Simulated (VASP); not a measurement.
Be2CdTe3, 6 atoms in the cell. The structure is tetragonal, space group I4mm (No. 107). Conventional cell: a = 5.310 Å, b = 5.310 Å, c = 9.850 Å, α = 90.00°, β = 90.00°, γ = 90.00°. Be (site symmetry 2mm) has 4 Te at 2.46 to 2.66 Å and 2 Cd at 2.72 Å within 3.2 Å. Cd (site symmetry 4mm) has 4 Be at 2.72 Å and 4 Te at 3.26 Å within 3.6 Å. Within 3.3 Å of Te (site symmetry 2mm) lie 2 Be at 2.46 to 2.47 Å and 2 Cd at 3.26 Å. Te (site symmetry 4mm) has 4 Be at 2.66 Å and 8 Te at 3.61 to 3.64 Å and 4 Cd at 3.79 Å within 3.8 Å. The cell was generated, and may not be a known phase.

* Program: VASP 6.6.1
* Task: single point
* Functional: PBE
* Potentials or basis: VASP PAW PBE potentials, release 64 (Be, Cd, Te)
* Cutoff: 600 eV
* k mesh: 4 × 4 × 4
* Occupations: gaussian, width 0.2 eV
* Spin: no spin polarisation
* Dipole correction: no
* Further INCAR settings: ALGO = Normal; EDIFF = 1e-06; NBANDS = 26

Potentials or basis: VASP PAW PBE potentials, release 64 (Be, Cd, Te).

Command:

```bash
$ cat potpaw_PBE.64/Be/POTCAR potpaw_PBE.64/Cd/POTCAR potpaw_PBE.64/Te/POTCAR > POTCAR
$ mpirun -np 1 vasp_std > vasp.out
```

Hardware: 1 thread of Intel Xeon 8481C, with other jobs on the host.

Q: How long does it take, and how much memory?

A: It took 97 s on 1 thread of Intel Xeon 8481C (shared host), peak memory 0.38 GiB. Counts: scf iterations 13, k points 13.
